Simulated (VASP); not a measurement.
# SiNi (P2_13) in VASP: notebook

Runs on SiNi. Level: PBEsol. Tasks: single point.

Program: VASP 6.6.1. These are calculated values, not measurements. Logs are shortened: lines on timing, memory, paths and dates and some standing lists are left out, and cuts for length are marked.

## (1) The cell of the first run

It takes space group P2_13 (No. 198, cubic). The conventional cell has a = 4.405 Å, b = 4.405 Å, c = 4.405 Å, α = 90.00°, β = 90.00°, γ = 90.00°. Within 2.9 Å of Si (site symmetry 3) lie 7 Ni at 2.19 to 2.42 Å and 6 Si at 2.70 Å. Within 2.9 Å of Ni (site symmetry 3) lie 7 Si at 2.19 to 2.42 Å and 6 Ni at 2.71 Å.

## (2) Single point, PBEsol, collinear spin, ferromagnetic start

INCAR reads:

```
SYSTEM = SiNi
PREC = Accurate ; ENCUT = 520
EDIFF = 1E-6 ; ISMEAR = -1
SIGMA = 0.15 ; LREAL = .FALSE.
LASPH = .TRUE. ; NELM = 150
ALGO = Normal ; ISIF = 2
LWAVE = .FALSE. ; LCHARG = .TRUE.
ISPIN = 2 ; MAGMOM = 0 0 0 0 1.5 1.5 1.5 1.5
LORBIT = 11 ; LMAXMIX = 4
GGA = PS ; LELF = .TRUE.
LVHAR = .TRUE. ; NBANDS = 42
```

KPOINTS reads:

```
regular mesh
0
G
  6 6 6
  0 0 0
```

POSCAR reads:

```
SiNi
1.0
    4.4049832219      0.0000000000      0.0000000000
    0.0000000000      4.4049832219      0.0000000000
    0.0000000000      0.0000000000      4.4049832219
Si Ni
4 4
Direct
    0.8601000000      0.8601000000      0.8601000000
    0.6399000000      0.1399000000      0.3601000000
    0.3601000000      0.6399000000      0.1399000000
    0.1399000000      0.3601000000      0.6399000000
    0.1470000000      0.1470000000      0.1470000000
    0.3530000000      0.8530000000      0.6470000000
    0.6470000000      0.3530000000      0.8530000000
    0.8530000000      0.6470000000      0.3530000000
```

Potentials or basis: VASP PAW PBE potentials, release 64 (Si, Ni).

Command:

```sh
$ cat potpaw_PBE.64/Si/POTCAR potpaw_PBE.64/Ni/POTCAR > POTCAR
$ mpirun -np 1 vasp_std > vasp.out
```

OUTCAR:

```text
SYSTEM = SiNi
   PREC = Accurate
   ENCUT = 520
   EDIFF = 1E-6
   ISMEAR = -1
   LREAL = .FALSE.
   LASPH = .TRUE.
   NELM = 150
   ISIF = 2
   ISPIN = 2
   LORBIT = 11
   GGA = PS

 ion  position               nearest neighbor table
   1  0.860  0.860  0.860-   5 2.19   6 2.37   7 2.37   8 2.37   8 2.42   7 2.42   6 2.42   2 2.70
                             3 2.70   4 2.70   4 2.70   3 2.70   2 2.70
   2  0.640  0.140  0.360-   6 2.19   5 2.37   7 2.37   8 2.37   5 2.42   8 2.42   7 2.42   4 2.70
                             1 2.70   1 2.70   3 2.70   3 2.70   4 2.70
   3  0.360  0.640  0.140-   7 2.19   6 2.37   5 2.37   8 2.37   5 2.42   6 2.42   8 2.42   4 2.70
                             1 2.70   4 2.70   2 2.70   1 2.70   2 2.70
   4  0.140  0.360  0.640-   8 2.19   6 2.37   7 2.37   5 2.37   7 2.42   5 2.42   6 2.42   3 2.70
                             1 2.70   3 2.70   1 2.70   2 2.70   2 2.70
   5  0.147  0.147  0.147-   1 2.19   2 2.37   3 2.37   4 2.37   4 2.42   3 2.42   2 2.42   6 2.71
                             8 2.71   8 2.71   6 2.71   7 2.71   7 2.71
   6  0.353  0.853  0.647-   2 2.19   1 2.37   3 2.37   4 2.37   1 2.42   4 2.42   3 2.42   7 2.71
                             5 2.71   5 2.71   7 2.71   8 2.71   8 2.71
   7  0.647  0.353  0.853-   3 2.19   2 2.37   1 2.37   4 2.37   1 2.42   2 2.42   4 2.42   8 2.71
                             8 2.71   6 2.71   6 2.71   5 2.71   5 2.71
   8  0.853  0.647  0.353-   4 2.19   2 2.37   3 2.37   1 2.37   3 2.42   1 2.42   2 2.42   7 2.71
                             7 2.71   5 2.71   5 2.71   6 2.71   6 2.71

  LATTYP: Found a simple cubic cell.
 ALAT       =     4.4049832219

  Lattice vectors:

 A1 = (   4.4049832219,   0.0000000000,   0.0000000000)
 A2 = (   0.0000000000,   4.4049832219,   0.0000000000)
 A3 = (   0.0000000000,   0.0000000000,   4.4049832219)

Analysis of symmetry for initial positions (statically):
=====================================================================
 Subroutine PRICEL returns:
 Original cell was already a primitive cell.

 Routine SETGRP: Setting up the symmetry group for a
 simple cubic supercell.

 Subroutine GETGRP returns: Found 12 space group operations
 (whereof  3 operations were pure point group operations)
 out of a pool of 48 trial point group operations.

The static configuration has the point symmetry C_3 .
 The point group associated with its full space group is T   .

Analysis of symmetry for dynamics (positions and initial velocities):
=====================================================================
 Subroutine PRICEL returns:
 Original cell was already a primitive cell.

 Routine SETGRP: Setting up the symmetry group for a
 simple cubic supercell.

 Subroutine GETGRP returns: Found 12 space group operations
 (whereof  3 operations were pure point group operations)
 out of a pool of 48 trial point group operations.

The dynamic configuration has the point symmetry C_3 .
 The point group associated with its full space group is T   .

Analysis of structural, dynamic, and magnetic symmetry:
=====================================================================
 Subroutine PRICEL returns:
 Original cell was already a primitive cell.

 Routine SETGRP: Setting up the symmetry group for a
 simple cubic supercell.

 Subroutine GETGRP returns: Found 12 space group operations
 (whereof  3 operations were pure point group operations)
 out of a pool of 48 trial point group operations.

The overall configuration has the point symmetry C_3 .
 The point group associated with its full space group is T   .

 Subroutine INISYM returns: Found 12 space group operations
 (whereof  3 operations are pure point group operations),
 and found     1 'primitive' translations

----------------------------------------------------------------------------------------

                                     Primitive cell

  volume of cell :      85.4738

  direct lattice vectors                    reciprocal lattice vectors
     4.404983222  0.000000000  0.000000000     0.227015621  0.000000000  0.000000000
     0.000000000  4.404983222  0.000000000     0.000000000  0.227015621  0.000000000
     0.000000000  0.000000000  4.404983222     0.000000000  0.000000000  0.227015621

  length of vectors
     4.404983222  4.404983222  4.404983222     0.227015621  0.227015621  0.227015621

  position of ions in fractional coordinates (direct lattice)
     0.860100000  0.860100000  0.860100000
     0.639900000  0.139900000  0.360100000
[... 80 lines left out ...]
   ISTART =      0    job   : 0-new  1-cont  2-samecut
   ICHARG =      2    charge: 1-file 2-atom 10-const
   ISPIN  =      2    spin polarized calculation?
   LNONCOLLINEAR =      F non collinear calculations
   LSORBIT =      F    spin-orbit coupling
   LASPH  =      T    aspherical Exc in radial PAW
   ENCUT  =  520.0 eV  38.22 Ry    6.18 a.u.   8.19  8.19  8.19*2*pi/ulx,y,z
   NELM   =    150;   NELMIN=  2; NELMDL= -5     # of ELM steps
   EDIFF  = 0.1E-05   stopping-criterion for ELM
   LREAL  =      F    real-space projection
   EDIFFG = 0.1E-04   stopping-criterion for IOM
   NSW    =      0    number of steps for IOM
   IBRION =     -1    ionic relax: 0-MD 1-quasi-New 2-CG
   NFREE  =      0    steps in history (QN), initial steepest desc. (CG)
   ISIF   =      2    stress and relaxation
   ISYM   =      2    0-nonsym 1-usesym 2-fastsym
   POTIM  = 0.5000    time-step for ionic-motion
   TEBEG  =    0.0;   TEEND  =   0.0 temperature during run
   PSTRESS=    0.0 pullay stress
   NELECT =      56.0000    total number of electrons
   NUPDOWN=      -1.0000    fix difference up-down
   EMIN   =  10.00;   EMAX   =-10.00  energy-range for DOS
   EFERMI =   0.00;   METHOD = LEGACY
   ISMEAR =    -1;   SIGMA  =   0.15  broadening in eV -4-tet -1-fermi 0-gaus
   EFERMI_NEDOS =   21; number of points for ismear=-14 and -15
   IALGO  =     38    algorithm
   IMIX   =      4    mixing-type and parameters
     AMIX     =   0.40;   BMIX     =  1.00
     AMIX_MAG =   1.60;   BMIX_MAG =  1.00
  volume/ion in A,a.u.               =      10.68        72.10
  Fermi-wavevector in a.u.,A,eV,Ry     =   1.421870  2.686945 27.507096  2.021715
  Thomas-Fermi vector in A             =   2.542634
   LORBIT       =     11    0 simple, 1 ext, 2 COOP (PROOUT), +10 PAW based schemes
   GGA     = PS    functional components
   LHFCALC =     F    Hartree Fock is set to
   AEXX    =    0.0000 exact exchange contribution
   IVDW    =     0    specifies the selected vdW correction
   LEPSILON=     F    determine dielectric tensor
   LRPA    =     F    only Hartree local field effects (RPA)
 spin polarized calculation
  energy-cutoff  :      520.00
  volume of cell :       85.47
 maximum number of plane-waves:      2325
 NGX is ok and might be reduce to    36

 number of electron      55.9999995 magnetization      -0.0025319

 number of electron      55.9999995 magnetization       0.0001053

 Free energy of the ion-electron system (eV)
  ---------------------------------------------------
  ext. energy  EPLUGINS =         0.00000000
  ---------------------------------------------------
  free energy    TOTEN  =       -51.27622170 eV

  energy without entropy =      -51.07269406  energy(sigma->0) =      -51.17445788

 E-fermi :  12.9206     XC(G=0): -13.0037

 val. band max:       12.8825970585   @ k =   0.3333   0.0000   0.0000
 cond. band min:      12.9514783228   @ k =   0.3333   0.0000   0.0000
 fundamental gap:      0.0688812643
 Fermi energy:        12.9206045919

 spin component 1

 k-point     1 :       0.0000    0.0000    0.0000
  band No.  band energies     occupation
      1      -1.9845      1.00000
      2       3.6819      1.00000
      3       3.6819      1.00000
      4       3.6819      1.00000
      5       6.2051      1.00000
      6       6.2051      1.00000
[... 1021 lines left out ...]
     39      19.3364      0.00000
     40      19.3364      0.00000
 Fermi energy:        12.9206045919

 spin component 2

 k-point     1 :       0.0000    0.0000    0.0000
  band No.  band energies     occupation
      1      -1.9845      1.00000
      2       3.6819      1.00000
      3       3.6819      1.00000
      4       3.6819      1.00000
      5       6.2051      1.00000
      6       6.2051      1.00000
[... 1021 lines left out ...]
     39      19.3364      0.00000
     40      19.3364      0.00000
 [bands above 40 left out]

------------------------ aborting loop because EDIFF is reached ----------------------------------------

  FORCE on cell =-STRESS in cart. coord.  units (eV):
  Direction    XX          YY          ZZ          XY          YZ          ZX
  --------------------------------------------------------------------------------------
  -------------------------------------------------------------------------------------
  Total        5.9568168      5.9568168      5.9568168      0.0000000      0.0000000     -0.0000000
  in kB      111.6585665    111.6585665    111.6585665      0.0000000      0.0000000     -0.0000000
  external PRESSURE =     111.6585665 kB  Pullay stress =       0.0000000 kB

 VOLUME and BASIS-vectors are now :
 -----------------------------------------------------------------------------
  energy-cutoff  :      520.00
  volume of cell :       85.47
      direct lattice vectors                 reciprocal lattice vectors
     4.404983222  0.000000000  0.000000000     0.227015621  0.000000000  0.000000000
     0.000000000  4.404983222  0.000000000     0.000000000  0.227015621  0.000000000
     0.000000000  0.000000000  4.404983222     0.000000000  0.000000000  0.227015621

 POSITION                                       TOTAL-FORCE (eV/Angst)
 -----------------------------------------------------------------------------------
      3.78873      3.78873      3.78873        -0.808603     -0.808603     -0.808603
      2.81875      0.61626      1.58623         0.808603      0.808603     -0.808603
      1.58623      2.81875      0.61626        -0.808603      0.808603      0.808603
      0.61626      1.58623      2.81875         0.808603     -0.808603      0.808603
      0.64753      0.64753      0.64753         0.264575      0.264575      0.264575
      1.55496      3.75745      2.85002        -0.264575     -0.264575      0.264575
      2.85002      1.55496      3.75745         0.264575     -0.264575     -0.264575
      3.75745      2.85002      1.55496        -0.264575      0.264575     -0.264575
 -----------------------------------------------------------------------------------
    total drift:                                0.000000     -0.000000      0.000000

  FREE ENERGIE OF THE ION-ELECTRON SYSTEM (eV)
  ---------------------------------------------------
  free  energy   TOTEN  =       -51.2762216991 eV

  energy  without entropy=      -51.0726940645  energy(sigma->0) =      -51.17445788

 total charge

# of ion       s       p       d       tot
------------------------------------------
    1        0.733   0.896   0.000   1.629
    2        0.733   0.896   0.000   1.629
    3        0.733   0.896   0.000   1.629
    4        0.733   0.896   0.000   1.629
    5        0.488   0.687   8.548   9.723
    6        0.488   0.687   8.548   9.723
    7        0.488   0.687   8.548   9.723
    8        0.488   0.687   8.548   9.723
--------------------------------------------------
tot          4.885   6.332  34.192  45.409

 magnetization (x)

# of ion       s       p       d       tot
------------------------------------------
    1       -0.000  -0.000   0.000  -0.000
    2       -0.000  -0.000   0.000  -0.000
    3       -0.000  -0.000   0.000  -0.000
    4       -0.000  -0.000   0.000  -0.000
    5       -0.000   0.000   0.000   0.000
    6       -0.000   0.000   0.000   0.000
    7       -0.000   0.000   0.000   0.000
    8       -0.000   0.000   0.000   0.000
--------------------------------------------------
tot         -0.000  -0.000   0.000   0.000
```

It took 4.9 min on 1 thread of Intel Xeon 8259CL, shared host; peak memory 0.3 GiB.

Results:

| Property | Result |
| --- | --- |
| Free energy | -51.2762 eV |
| Pressure | 11.2 GPa |
| Largest force | 1.401 eV/Å |
| Band gap on the k mesh | zero (filled and empty bands overlap) |
| Net moment | 0.00 μB per cell |
| Valence electrons inside the program's atomic spheres | Si 1.63; Ni 9.72 |

Forces in eV/Å, atoms in the order of the input:
```
Si  -0.809 -0.809 -0.809
Si   0.809  0.809 -0.809
Si  -0.809  0.809  0.809
Si   0.809 -0.809  0.809
Ni   0.265  0.265  0.265
Ni  -0.265 -0.265  0.265
Ni   0.265 -0.265 -0.265
Ni  -0.265  0.265 -0.265
```

Caveat: the cell stands under pressure; the moments typed at the start vanished in this run; the PAW data sets were made with another functional, which shifts forces and pressure a little.

## (3) Single point, PBEsol, collinear spin, ferromagnetic start

This run uses another cell than the first one, of 10.91 Å³/atom.

INCAR reads:

```
SYSTEM = SiNi
ALGO     = Normal         ! electronic algorithm
EDIFF    = 1E-6           ! SCF threshold, eV
ENCUT    = 520            ! plane-wave cutoff, eV
GGA      = PS             ! functional
ISIF     = 2              ! what is computed and relaxed
ISMEAR   = -1             ! smearing method
ISPIN    = 2              ! spin polarisation
LASPH    = .TRUE.         ! aspherical terms in the spheres
LCHARG   = .TRUE.         ! write CHGCAR
LELF     = .TRUE.         ! ELF
LMAXMIX  = 4              ! l up to which the mixer works
LORBIT   = 11             ! projections on sites
LREAL    = .FALSE.        ! projectors in reciprocal space
LVHAR    = .TRUE.       
LWAVE    = .FALSE.        ! write WAVECAR
MAGMOM   = 0 0 0 0 1.5 1.5 1.5 1.5 ! initial moments
NBANDS   = 42             ! bands
NELM     = 150            ! most SCF steps
PREC     = Accurate       ! precision mode
SIGMA    = 0.15           ! smearing width, eV
```

KPOINTS reads:

```
k-points
0
G
  6 6 6
  0 0 0
```

POSCAR: that of step 2 with these lines changed.

```diff
@@ -2,5 +2,5 @@
 1.0
-    4.4049832219      0.0000000000      0.0000000000
-    0.0000000000      4.4049832219      0.0000000000
-    0.0000000000      0.0000000000      4.4049832219
+    4.4360052526      0.0000000000      0.0000000000
+    0.0000000000      4.4360052526      0.0000000000
+    0.0000000000      0.0000000000      4.4360052526
 Si Ni
```

Potentials or basis: VASP PAW PBE potentials, release 64 (Si, Ni).

Command:

```sh
$ cat potpaw_PBE.64/Si/POTCAR potpaw_PBE.64/Ni/POTCAR > POTCAR
$ mpirun -np 1 vasp_std > vasp.out
```

Run time: 5.1 min. Hardware: 1 thread of Intel Xeon 8259CL, shared host; peak memory 0.31 GiB.

The run converged. Its results:

* Free energy: -51.3744 eV
* Pressure: 6.2 GPa
* Largest force: 1.317 eV/Å
* Band gap on the k mesh: zero (filled and empty bands overlap)
* Net moment: 0.00 μB per cell
* Valence electrons inside the program's atomic spheres: Si 1.61; Ni 9.67

Forces in eV/Å, atoms in the order of the input:
```
Si  -0.760 -0.760 -0.760
Si   0.760  0.760 -0.760
Si  -0.760  0.760  0.760
Si   0.760 -0.760  0.760
Ni   0.240  0.240  0.240
Ni  -0.240 -0.240  0.240
Ni   0.240 -0.240 -0.240
Ni  -0.240  0.240 -0.240
```

Levels at points of the mesh, in eV from the Fermi level:
Spin up:
```csv
k point,band 24,band 25,band 26,band 27,band 28,band 29,band 30,band 31,band 32,band 33
"(0.00, 0.00, 0.00)",-2.30,-1.76,-1.76,-1.76,1.04,1.04,1.04,1.45,1.45,2.00
"(0.50, 0.00, 0.00)",-2.23,-2.10,-2.10,-0.68,-0.68,-0.16,-0.16,3.05,3.05,3.13
"(0.50, 0.50, 0.00)",-2.50,-1.60,-1.60,-1.04,-1.04,0.43,0.43,0.93,0.93,3.81
"(0.50, 0.50, 0.50)",-2.73,-1.87,-1.87,-1.87,-1.87,4.37,4.37,4.37,4.37,4.73
```
Spin down:
```
           k point  band 24  band 25  band 26  band 27  band 28  band 29  band 30  band 31  band 32  band 33
(0.00, 0.00, 0.00)    -2.30    -1.76    -1.76    -1.76     1.04     1.04     1.04     1.45     1.45     2.00
(0.50, 0.00, 0.00)    -2.23    -2.10    -2.10    -0.68    -0.68    -0.16    -0.16     3.05     3.05     3.13
(0.50, 0.50, 0.00)    -2.50    -1.60    -1.60    -1.04    -1.04     0.43     0.43     0.93     0.93     3.81
(0.50, 0.50, 0.50)    -2.73    -1.87    -1.87    -1.87    -1.87     4.37     4.37     4.37     4.37     4.73
```

Caveat: the cell stands under pressure; the moments typed at the start vanished in this run; the PAW data sets were made with another functional, which shifts forces and pressure a little.

## (4) Single point, PBEsol, collinear spin, ferromagnetic start

This run uses another cell than the first one, of 11.14 Å³/atom.

INCAR reads:

```
SYSTEM = SiNi
PREC = Accurate
ENCUT = 520
EDIFF = 1E-6
ISMEAR = -1
SIGMA = 0.15
LREAL = .FALSE.
LASPH = .TRUE.
NELM = 150
ALGO = Normal
ISIF = 2
LWAVE = .FALSE.
LCHARG = .FALSE.
ISPIN = 2
MAGMOM = 0 0 0 0 1.5 1.5 1.5 1.5
LORBIT = 11
LMAXMIX = 4
GGA = PS
NBANDS = 42
```

KPOINTS reads:

```
regular mesh
0
G
  6 6 6
  0 0 0
```

POSCAR: that of step 3 with these lines changed.

```diff
@@ -2,5 +2,5 @@
 1.0
-    4.4360052526      0.0000000000      0.0000000000
-    0.0000000000      4.4360052526      0.0000000000
-    0.0000000000      0.0000000000      4.4360052526
+    4.4665993591      0.0000000000      0.0000000000
+    0.0000000000      4.4665993591      0.0000000000
+    0.0000000000      0.0000000000      4.4665993591
 Si Ni
```

Command:

```sh
$ cat potpaw_PBE.64/Si/POTCAR potpaw_PBE.64/Ni/POTCAR > POTCAR
$ mpirun -np 1 vasp_std > vasp.out
```

Wall time 4.8 min (1 thread of Intel Xeon 8259CL, shared host); peak memory 0.31 GiB.

The run converged. Its results:

| Property | Result |
| --- | --- |
| Free energy | -51.4193 eV |
| Pressure | 1.8 GPa |
| Largest force | 1.239 eV/Å |
| Band gap on the k mesh | zero (filled and empty bands overlap) |
| Net moment | 0.00 μB per cell |
| Valence electrons inside the program's atomic spheres | Si 1.60; Ni 9.62 |

Forces on the atoms (eV/Å):
```
Si  -0.715 -0.715 -0.715
Si   0.715  0.715 -0.715
Si  -0.715  0.715  0.715
Si   0.715 -0.715  0.715
Ni   0.217  0.217  0.217
Ni  -0.217 -0.217  0.217
Ni   0.217 -0.217 -0.217
Ni  -0.217  0.217 -0.217
```

Levels at points of the mesh, in eV from the Fermi level:
Spin up:
```csv
k point,band 25,band 26,band 27,band 28,band 29,band 30,band 31,band 32
"(0.00, 0.00, 0.00)",-1.70,-1.70,-1.70,0.99,0.99,0.99,1.45,1.45
"(0.50, 0.00, 0.00)",-2.03,-2.03,-0.64,-0.64,-0.16,-0.16,3.01,3.01
"(0.50, 0.50, 0.00)",-1.54,-1.54,-1.00,-1.00,0.41,0.41,0.92,0.92
"(0.50, 0.50, 0.50)",-1.81,-1.81,-1.81,-1.81,4.27,4.27,4.27,4.27
```
Spin down:
| k point | band 25 | band 26 | band 27 | band 28 | band 29 | band 30 | band 31 | band 32 |
| --- | --- | --- | --- | --- | --- | --- | --- | --- |
| (0.00, 0.00, 0.00) | -1.70 | -1.70 | -1.70 | 0.99 | 0.99 | 0.99 | 1.45 | 1.45 |
| (0.50, 0.00, 0.00) | -2.03 | -2.03 | -0.64 | -0.64 | -0.16 | -0.16 | 3.01 | 3.01 |
| (0.50, 0.50, 0.00) | -1.54 | -1.54 | -1.00 | -1.00 | 0.41 | 0.41 | 0.92 | 0.92 |
| (0.50, 0.50, 0.50) | -1.81 | -1.81 | -1.81 | -1.81 | 4.27 | 4.27 | 4.27 | 4.27 |

Caveat: the moments typed at the start vanished in this run; the PAW data sets were made with another functional, which shifts forces and pressure a little.

The gap in the log of VASP goes by the Fermi energy; the results here count the filled bands.